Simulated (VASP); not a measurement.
## Al16N16O (a cell with a defect): single point with LDA

Al16N16O (a cell with a defect):

```xyz
33
Lattice="6.2595 0.0000 0.0000 -3.1298 5.4209 0.0000 0.0000 0.0000 10.0348" Properties=species:S:1:pos:R:3 pbc="T T T"
Al    1.5705    0.9183    2.5382
Al    0.0470    1.8425    5.0434
Al    1.6026    0.9363    7.5837
Al    0.0136    1.8427   10.0418
Al   -0.0397    3.6126    2.5130
Al   -1.4611    4.5588    5.1054
Al    0.0524    3.6403    7.5240
Al   -1.5467    4.5426   10.0443
Al    4.6866    0.9370    2.5544
Al    3.1725    1.7978    5.1210
Al    4.7436    0.9377    7.5132
Al    3.1566    1.8528   10.0531
Al    3.4441    3.4734    2.7307
Al    1.6646    4.5390    4.9550
Al    3.1812    3.6427    7.5146
Al    1.5812    4.5662    9.8846
N     1.6018    0.9309    4.4466
N    -0.0019    1.8132    1.9174
N     1.5774    0.9446    9.4828
N     0.0665    1.8307    6.9367
N     0.0470    3.6499    4.4206
N    -1.5501    4.5303    1.9116
N    -0.0042    3.6400    9.4109
N    -1.4907    4.5594    6.9832
N     4.7158    0.9805    4.4750
N     3.1310    1.8526    1.9349
N     4.7087    0.9753    9.4005
N     3.1694    1.8136    6.9933
N     3.2839    3.5862    4.6046
N     1.1768    4.7123    1.6525
N     3.1456    3.6576    9.4327
N     1.6263    4.5408    6.9158
O    -1.0244   -0.8804    2.7988
```

| Quantity | Value |
| --- | --- |
| Program | VASP 6.6.1 |
| Task | single point |
| Functional | LDA |
| Potentials or basis | VASP PAW LDA potentials, release 64 (Al, N, O) |
| Cutoff | 520 eV |
| k mesh | 1 × 1 × 1, shifted |
| Occupations | fermi-dirac, width 0.01 eV |
| Spin | no spin polarisation |
| Dipole correction | no |
| Further INCAR settings | LREAL = Auto; ALGO = Normal; EDIFF = 1e-06; NBANDS = 89 |

The pressure is -2.5 GPa. The largest force is 0.322 eV/Å and the band gap on the k mesh is 4.48 eV.

Forces on the atoms (eV/Å):
```
Al   0.076 -0.063  0.004
Al  -0.110  0.048  0.010
Al   0.117 -0.058  0.026
Al  -0.099  0.063 -0.013
Al   0.099  0.023 -0.075
Al  -0.158  0.025  0.018
Al   0.114 -0.063  0.019
Al  -0.116  0.066  0.041
Al   0.136 -0.170  0.031
Al  -0.077  0.104  0.021
Al   0.111 -0.067  0.019
Al  -0.134  0.075  0.007
Al  -0.041  0.116 -0.129
Al  -0.099  0.074 -0.053
Al   0.110 -0.069  0.036
Al  -0.145  0.050  0.068
N    0.150 -0.069 -0.046
N   -0.119  0.064  0.074
N    0.169 -0.091 -0.038
N   -0.175  0.102  0.002
N    0.171 -0.123 -0.019
N   -0.144 -0.045 -0.015
N    0.188 -0.031  0.002
N   -0.182  0.072 -0.081
N    0.126 -0.085  0.027
N   -0.072  0.103  0.018
N    0.176 -0.120  0.021
N   -0.182  0.123 -0.079
N    0.224 -0.113 -0.065
N    0.037 -0.196  0.168
N    0.179 -0.125 -0.099
N   -0.175  0.105  0.033
O   -0.157  0.273  0.069
```

Stress tensor (GPa, compression positive):
```
-1.64 -2.22  1.22
-2.22 -5.24 -0.35
 1.22 -0.35 -0.48
```

Levels at points of the mesh, in eV from the valence-band top:
```tsv
k point	band 65	band 66	band 67	band 68	band 69	band 70
(0.25, 0.25, 0.25)	-0.64	-0.29	-0.17	4.69	4.84	5.38
```

Wall time 4.9 min on 1 thread of Intel Xeon 8481C, with other jobs on the host, peak memory 0.4 GiB.

Caveat: the k points lie up to 0.58 Å⁻¹ apart.
